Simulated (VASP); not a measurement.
Set up this calculation in VASP 6.6.1, as the native input.

| Item | Value |
| --- | --- |
| Task | electric field gradients |
| Functional | PBE |
| Potentials or basis | VASP PAW PBE potentials, release 64 (Ta_pv) |
| Cutoff | 400 eV |
| k mesh | 14 × 14 × 14 |
| Occupations | fermi-dirac, width 0.05 eV |
| Spin | no spin polarisation |
| Dipole correction | no |
| Further INCAR settings | ALGO = Normal; EDIFF = 1e-08; NBANDS = 12 |

The structure of Ta lies in POSCAR:

```
Ta
1.0
    0.0000000000      2.0971529807      2.0971529807
    2.0971529807      0.0000000000      2.0971529807
    2.0971529807      2.0971529807      0.0000000000
Ta
1
Direct
    0.0000000000      0.0000000000      0.0000000000
```

This cell differs from its parent crystal: volume scaled by 0.98.

One way to write it, as run:

INCAR

```
SYSTEM = Ta
  PREC = Accurate
  ENCUT = 400
  EDIFF = 1E-8
  ISMEAR = -1
  SIGMA = 0.05
  LREAL = .FALSE.
  LASPH = .TRUE.
  NELM = 120
  ALGO = Normal
  ISIF = 2
  LWAVE = .FALSE.
  LCHARG = .FALSE.
  GGA = PE
  LEFG = .TRUE.
  NBANDS = 12
  GGA_COMPAT = .FALSE.
```

KPOINTS

```
Automatic mesh
0
G
  14 14 14
  0 0 0
```

Potentials or basis: VASP PAW PBE potentials, release 64 (Ta_pv).

Command:

```bash
$ cat potpaw_PBE.64/Ta_pv/POTCAR > POTCAR
$ mpirun -np 1 vasp_std > vasp.out
```

It gave:

The pressure is 4.0 GPa.

Caveat: without QUAD_EFG the Cq values of the log hold for a quadrupole moment of 1 mb, not for the nuclei.

Run time: 24 s on 1 thread of Intel Xeon 8259CL (shared host), peak memory 0.13 GiB.
